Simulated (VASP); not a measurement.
# Al in VASP: single point with PBEsol

Aim: the single point of Al with PBEsol.

Program: VASP 6.6.1. These are calculated values, not measurements. Logs are shortened: lines on timing, memory, paths and dates and some standing lists are left out, and cuts for length are marked.

### Step 1. The cell of the first run

The cell holds a slab with vacuum, 3 atoms: a = 2.926 Å, b = 2.926 Å, c = 24.503 Å, α = 90.00°, β = 90.00°, γ = 120.00°.

### Step 2. Single point, PBEsol

INCAR reads:

```
PREC     = Accurate       # precision mode
ENCUT    = 400            # plane-wave cutoff, eV
EDIFF    = 1E-6           # SCF threshold, eV
ISMEAR   = 1              # smearing method
SIGMA    = 0.1            # smearing width, eV
LREAL    = False          # projectors in reciprocal space
LASPH    = True           # aspherical terms in the spheres
NELM     = 120            # most SCF steps
ALGO     = Normal         # electronic algorithm
ISIF     = 2              # what is computed and relaxed
LWAVE    = False          # write WAVECAR
LCHARG   = True           # write CHGCAR
LDIPOL   = True         
IDIPOL   = 3            
DIPOL    = 0.5 0.5 0.664
GGA      = PS             # functional
LELF     = True           # ELF
LVHAR    = True         
LVACPOTAV= True         
NBANDS   = 12             # bands
GGA_COMPAT= False        
NELMDL   = -8
```

KPOINTS reads:

```
regular mesh
0
Gamma
  15 15 1
```

POSCAR reads:

```
Al
1.0
    2.9261087191      0.0000000000      0.0000000000
   -1.4630543596      2.5340844850      0.0000000000
    0.0000000000      0.0000000000     24.5027443274
Al
3
Direct
    0.6666666667      0.3333333333      0.5705969508
    0.3333333333      0.6666666667      0.6643873640
    0.0000000000      0.0000000000      0.7584682039
```

Potentials or basis: VASP PAW PBE potentials, release 64 (Al).

Launch:

```
> cat potpaw_PBE.64/Al/POTCAR > POTCAR
> mpirun -np 1 vasp_std > vasp.out
```

OUTCAR:

```text
PREC = Accurate
   ENCUT = 400
   EDIFF = 1E-6
   ISMEAR = 1
   LREAL = False
   LASPH = True
   NELM = 120
   ISIF = 2
   GGA = PS
   NELMDL = -8

 ion  position               nearest neighbor table
   1  0.667  0.333  0.571-   2 2.85   2 2.85   2 2.85
   2  0.333  0.667  0.664-   1 2.85   1 2.85   1 2.85   3 2.86   3 2.86   3 2.86
   3  0.000  0.000  0.758-   2 2.86   2 2.86   2 2.86

  LATTYP: Found a hexagonal cell.
 ALAT       =     2.9261087191
 C/A-ratio  =     8.3738325126

  Lattice vectors:

 A1 = (   2.9261087191,   0.0000000000,   0.0000000000)
 A2 = (  -1.4630543596,   2.5340844850,   0.0000000000)
 A3 = (   0.0000000000,   0.0000000000,  24.5027443274)

Analysis of symmetry for initial positions (statically):
=====================================================================
 Subroutine PRICEL returns:
 Original cell was already a primitive cell.

 Routine SETGRP: Setting up the symmetry group for a
 hexagonal supercell.

 Subroutine GETGRP returns: Found  6 space group operations
 (whereof  6 operations were pure point group operations)
 out of a pool of 24 trial point group operations.

The static configuration has the point symmetry C_3v.

Analysis of symmetry for dynamics (positions and initial velocities):
=====================================================================
 Subroutine PRICEL returns:
 Original cell was already a primitive cell.

 Routine SETGRP: Setting up the symmetry group for a
 hexagonal supercell.

 Subroutine GETGRP returns: Found  6 space group operations
 (whereof  6 operations were pure point group operations)
 out of a pool of 24 trial point group operations.

The dynamic configuration has the point symmetry C_3v.

 Subroutine INISYM returns: Found  6 space group operations
 (whereof  6 operations are pure point group operations),
 and found     1 'primitive' translations

----------------------------------------------------------------------------------------

                                     Primitive cell

  volume of cell :     181.6880

  direct lattice vectors                    reciprocal lattice vectors
     2.926108719  0.000000000  0.000000000     0.341750801  0.197309917  0.000000000
    -1.463054360  2.534084485  0.000000000     0.000000000  0.394619834  0.000000000
     0.000000000  0.000000000 24.502744327     0.000000000  0.000000000  0.040811755

  length of vectors
     2.926108719  2.926108719 24.502744327     0.394619834  0.394619834  0.040811755

  position of ions in fractional coordinates (direct lattice)
     0.666666667  0.333333333  0.570596951
     0.333333333  0.666666667  0.664387364
     0.000000000  0.000000000  0.758468204

  ion indices of the primitive-cell ions
   primitive index   ion index
                 1           1
                 2           2
                 3           3

----------------------------------------------------------------------------------------

 KPOINTS: regular mesh

Automatic generation of k-mesh.
 Grid dimensions read from file:
 generate k-points for:   15   15    1

 Generating k-lattice:

  Cartesian coordinates                     Fractional coordinates (reciprocal lattice)
     0.022783387  0.013153994  0.000000000     0.066666667  0.000000000  0.000000000
     0.000000000  0.026307989  0.000000000     0.000000000  0.066666667  0.000000000
     0.000000000  0.000000000  0.040811755     0.000000000  0.000000000  1.000000000

  Length of vectors
     0.026307989  0.026307989  0.040811755

  Shift w.r.t. Gamma in fractional coordinates (k-lattice)
     0.000000000  0.000000000  0.000000000

 Subroutine IBZKPT returns following result:
 ===========================================

 Found     27 irreducible k-points:

 Following reciprocal coordinates:
            Coordinates               Weight
  0.000000  0.000000  0.000000      1.000000
  0.066667 -0.000000  0.000000      6.000000
  0.133333  0.000000  0.000000      6.000000
  0.200000  0.000000  0.000000      6.000000
  0.266667  0.000000  0.000000      6.000000
  0.333333  0.000000  0.000000      6.000000
[... 16 lines left out ...]
  0.333333  0.200000  0.000000     12.000000
  0.400000  0.200000  0.000000      6.000000
 [... further k-points ...]
   k-points           NKPTS =     27   k-points in BZ     NKDIM =     27   number of bands    NBANDS=     12
   number of dos      NEDOS =    301   number of ions     NIONS =      3
   total plane-waves  NPLWV =  64000
   dimension x,y,z NGX =    20 NGY =   20 NGZ =  160
   dimension x,y,z NGXF=    40 NGYF=   40 NGZF=  320
   ions per type =               3
   NGX,Y,Z   is equivalent  to a cutoff of  11.36, 11.36, 10.86 a.u.
   NGXF,Y,Z  is equivalent  to a cutoff of  22.73, 22.73, 21.71 a.u.
 SYSTEM =  unknown system
   PREC   = accura    normal or accurate (medium, high low for compatibility)
   ISTART =      0    job   : 0-new  1-cont  2-samecut
   ICHARG =      2    charge: 1-file 2-atom 10-const
   ISPIN  =      1    spin polarized calculation?
   LNONCOLLINEAR =      F non collinear calculations
   LSORBIT =      F    spin-orbit coupling
   LASPH  =      T    aspherical Exc in radial PAW
   ENCUT  =  400.0 eV  29.40 Ry    5.42 a.u.   4.77  4.77 39.96*2*pi/ulx,y,z
   NELM   =    120;   NELMIN=  2; NELMDL= -8     # of ELM steps
   EDIFF  = 0.1E-05   stopping-criterion for ELM
   LREAL  =      F    real-space projection
   EDIFFG = 0.1E-04   stopping-criterion for IOM
   NSW    =      0    number of steps for IOM
   IBRION =     -1    ionic relax: 0-MD 1-quasi-New 2-CG
   NFREE  =      0    steps in history (QN), initial steepest desc. (CG)
   ISIF   =      2    stress and relaxation
   ISYM   =      2    0-nonsym 1-usesym 2-fastsym
   POTIM  = 0.5000    time-step for ionic-motion
   TEBEG  =    0.0;   TEEND  =   0.0 temperature during run
   PSTRESS=    0.0 pullay stress
   NELECT =       9.0000    total number of electrons
   NUPDOWN=      -1.0000    fix difference up-down
   EMIN   =  10.00;   EMAX   =-10.00  energy-range for DOS
   EFERMI =   0.00;   METHOD = LEGACY
   ISMEAR =     1;   SIGMA  =   0.10  broadening in eV -4-tet -1-fermi 0-gaus
   EFERMI_NEDOS =   21; number of points for ismear=-14 and -15
   IALGO  =     38    algorithm
   IMIX   =      4    mixing-type and parameters
     AMIX     =   0.40;   BMIX     =  1.00
     AMIX_MAG =   1.60;   BMIX_MAG =  1.00
  volume/ion in A,a.u.               =      60.56       408.70
  Fermi-wavevector in a.u.,A,eV,Ry     =   0.601239  1.136176  4.918342  0.361488
  Thomas-Fermi vector in A             =   1.653398
   LORBIT       =      0    0 simple, 1 ext, 2 COOP (PROOUT), +10 PAW based schemes
   GGA     = PS    functional components
   LHFCALC =     F    Hartree Fock is set to
   AEXX    =    0.0000 exact exchange contribution
   IVDW    =     0    specifies the selected vdW correction
   LEPSILON=     F    determine dielectric tensor
   LRPA    =     F    only Hartree local field effects (RPA)
 non-spin polarized calculation
 Methfessel and Paxton  Order N= 1 SIGMA  =   0.10
  energy-cutoff  :      400.00
  volume of cell :      181.69
 maximum number of plane-waves:      3328
 NGX is ok and might be reduce to    20

 dipolmoment           0.000000      0.000000      0.000069 electrons x Angstroem

 number of electron       9.0000000 magnetization

 dipolmoment           0.000000      0.000000     -0.000101 electrons x Angstroem

 Free energy of the ion-electron system (eV)
  ---------------------------------------------------
  ext. energy  EPLUGINS =         0.00000000
  ---------------------------------------------------
  free energy    TOTEN  =       -11.35582944 eV

  energy without entropy =      -11.35346502  energy(sigma->0) =      -11.35504130

 E-fermi :  -0.6621     XC(G=0):  -3.5922

 val. band max:       -0.6628277378   @ k =   0.3333   0.2667   0.0000
 cond. band min:      -0.6266027339   @ k =   0.2667   0.1333   0.0000
 fundamental gap:      0.0362250038
 Fermi energy:        -0.6621483983

 k-point     1 :       0.0000    0.0000    0.0000
  band No.  band energies     occupation
      1     -11.0142      2.00000
      2      -9.2920      2.00000
      3      -6.5851      2.00000
      4      -3.5341      2.00000
      5      -0.0078     -0.00000
      6       2.4402      0.00000
      7       3.2041      0.00000
      8       3.8805      0.00000
      9       3.9875      0.00000
     10       5.5690      0.00000
     11       5.6298      0.00000
     12       7.8829      0.00000

 k-point     2 :       0.0667   -0.0000    0.0000
  band No.  band energies     occupation
      1     -10.9121      2.00000
      2      -9.1907      2.00000
      3      -6.4840      2.00000
      4      -3.4379      2.00000
      5       0.0882     -0.00000
      6       2.5389      0.00000
      7       3.3069      0.00000
      8       3.9825      0.00000
      9       4.0873      0.00000
     10       5.6617      0.00000
     11       5.7283      0.00000
     12       7.7497      0.00000

 k-point     3 :       0.1333    0.0000    0.0000
  band No.  band energies     occupation
      1     -10.6063      2.00000
      2      -8.8872      2.00000
      3      -6.1812      2.00000
      4      -3.1497      2.00000
      5       0.3730     -0.00000
      6       2.8285      0.00000
      7       3.6138      0.00000
      8       4.2830      0.00000
      9       4.3744      0.00000
     10       5.4274      0.00000
     11       5.9905      0.00000
     12       6.0781      0.00000
[... 286 lines left out ...]
 k-point    23 :       0.3333    0.2000    0.0000
  band No.  band energies     occupation
      1      -6.0961      2.00000
      2      -4.4290      2.00000
      3      -3.1953      2.00000
      4      -1.8356      2.00000
      5      -1.3527      2.00000
      6      -0.2999     -0.00000
      7       1.0937     -0.00000
      8       1.1995     -0.00000
      9       1.7131      0.00000
     10       3.8133      0.00000
     11       4.2171      0.00000
     12       5.0773      0.00000

 k-point    24 :       0.4000    0.2000    0.0000
  band No.  band energies     occupation
      1      -4.7329      2.00000
      2      -4.7183      2.00000
      3      -3.2978      2.00000
      4      -2.7979      2.00000
      5      -0.6756      1.22579
      6      -0.4982     -0.04247
      7       0.1450     -0.00000
      8       1.3886      0.00000
      9       2.4987      0.00000
     10       2.6146      0.00000
     11       4.0483      0.00000
     12       5.7581      0.00000

 [... further k-points ...]

------------------------ aborting loop because EDIFF is reached ----------------------------------------

  FORCE on cell =-STRESS in cart. coord.  units (eV):
  Direction    XX          YY          ZZ          XY          YZ          ZX
  --------------------------------------------------------------------------------------
  -------------------------------------------------------------------------------------
  Total       -2.7102774     -2.7102774     -0.1705594      0.0000000      0.0000000     -0.0000000
  in kB      -23.9000084    -23.9000084     -1.5040418      0.0000000      0.0000000     -0.0000000
  external PRESSURE =     -16.4346862 kB  Pullay stress =       0.0000000 kB

 VOLUME and BASIS-vectors are now :
 -----------------------------------------------------------------------------
  energy-cutoff  :      400.00
  volume of cell :      181.69
      direct lattice vectors                 reciprocal lattice vectors
     2.926108719  0.000000000  0.000000000     0.341750801  0.197309917  0.000000000
    -1.463054360  2.534084485  0.000000000     0.000000000  0.394619834  0.000000000
     0.000000000  0.000000000 24.502744327     0.000000000  0.000000000  0.040811755

 POSITION                                       TOTAL-FORCE (eV/Angst)
 -----------------------------------------------------------------------------------
      1.46305      0.84469     13.98119         0.000000     -0.000000      0.025579
     -0.00000      1.68939     16.27931        -0.000000      0.000000      0.019588
      0.00000      0.00000     18.58455        -0.000000      0.000000     -0.045167
 -----------------------------------------------------------------------------------
    total drift:                               -0.000000     -0.000000      0.000015

  FREE ENERGIE OF THE ION-ELECTRON SYSTEM (eV)
  ---------------------------------------------------
  free  energy   TOTEN  =       -11.3558294369 eV

  energy  without entropy=      -11.3534650245  energy(sigma->0) =      -11.35504130

 vacuum level on the upper side and lower side of the slab         3.336         3.338
```

It took 57 s on 1 thread of Intel Xeon 8481C, shared host; peak memory 0.24 GiB.

Results:

```yaml
Free_energy: -11.3558 eV
Largest_force: 0.045 eV/Å
Band_gap_on_the_k_mesh: zero (an odd number of electrons rules out a gap without spin polarisation)
```

Forces in eV/Å, atoms in the order of the input:
```
Al   0.000  0.000  0.026
Al   0.000  0.000  0.020
Al   0.000  0.000 -0.045
```

Levels at points of the mesh, in eV from the Fermi level:
```csv
k point,band 1,band 2,band 3,band 4,band 5,band 6,band 7,band 8,band 9
"(0.00, 0.00, 0.00)",-10.35,-8.63,-5.92,-2.87,0.65,3.10,3.87,4.54,4.65
```

Caveat: the PAW data sets were made with another functional, which shifts forces and pressure a little.

The gap in the log of VASP goes by the Fermi energy; the results here count the filled bands.